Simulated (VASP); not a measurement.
A run of VASP 6.6.1 is set up as follows.

Contents of INCAR:

```
PREC = Accurate
ENCUT = 520
EDIFF = 1E-7
ISMEAR = -1
SIGMA = 0.06122561905347299
LREAL = False
LASPH = True
NELM = 100
ALGO = Normal
ISIF = 2
LWAVE = False
LCHARG = False
GGA = PE
NBANDS = 20
```

Contents of KPOINTS:

```
regular mesh
0
Gamma
  21 21 21
```

Contents of POSCAR:

```
MnO2
1.0
    0.0000000000      2.3251941590      2.3251941590
    2.3251941590      0.0000000000      2.3251941590
    2.3251941590      2.3251941590      0.0000000000
Mn O
1 2
Direct
    0.0000000000      0.0000000000      0.0000000000
    0.2500000000      0.2500000000      0.2500000000
    0.7500000000      0.7500000000      0.7500000000
```

Potentials or basis: VASP PAW PBE potentials, release 64 (Mn_pv, O).

The run is started by

```console
$ cat potpaw_PBE.64/Mn_pv/POTCAR potpaw_PBE.64/O/POTCAR > POTCAR
$ mpirun -np 1 vasp_std > vasp.out
```

What does it give for the pressure?

-4.4 GPa.

Caveat: an odd number of electrons without spin polarisation forces a metal; a magnetic or distorted state may lie lower; the run has no spin polarisation; semilocal functionals often make such compounds metallic where correlation or magnetic order opens a gap, which also shifts bond lengths. Spin polarisation is off, so any magnetic state and its effect on volume and gap are missing.

Run time: the PBE single point behind this (3 atoms in its input) took 74 s (wall time) on one MPI rank of AMD EPYC 9R45 (Zen 5). The host was shared, so the time is rough.
